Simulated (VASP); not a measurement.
Here is a VASP 6.6.1 calculation.

INCAR

```
SYSTEM = InAs
PREC = Accurate ; ENCUT = 500
EDIFF = 1E-6 ; ISMEAR = 0
SIGMA = 0.1 ; LREAL = .FALSE.
LASPH = .TRUE. ; NELM = 120
ALGO = Normal ; ISIF = 2
LWAVE = .FALSE. ; LCHARG = .TRUE.
GGA = CA ; LELF = .TRUE.
LVHAR = .TRUE. ; NBANDS = 16
GGA_COMPAT = .FALSE.
```

The input KPOINTS:

```
Automatic mesh
0
G
  12 12 12
  0 0 0
```

Contents of POSCAR:

```
InAs
1.0
    0.0000000000      3.0129536351      3.0129536351
    3.0129536351      0.0000000000      3.0129536351
    3.0129536351      3.0129536351      0.0000000000
In As
1 1
Direct
    0.0000000000      0.0000000000      0.0000000000
    0.2500000000      0.2500000000      0.2500000000
```

Potentials or basis: VASP PAW LDA potentials, release 64 (In_d, As).

Command:

```sh
$ cat potpaw_LDA.64/In_d/POTCAR potpaw_LDA.64/As/POTCAR > POTCAR
$ mpirun -np 1 vasp_std > vasp.out
```

Problem. Estimate the band gap on the k mesh.

Solution. Zero (filled and empty bands touch).

Problem. What does it give for the pressure?

Solution. 0.1 GPa.

Caveat: semilocal functionals underestimate gaps, and a narrow one can read as zero; spin-orbit coupling is left out, which moves the levels of the heavy elements.

The LDA single point behind this (2 atoms in its input) took 28 s of wall time on one MPI rank of Intel Xeon 8481C. The host was shared with other jobs, which can slow a run.
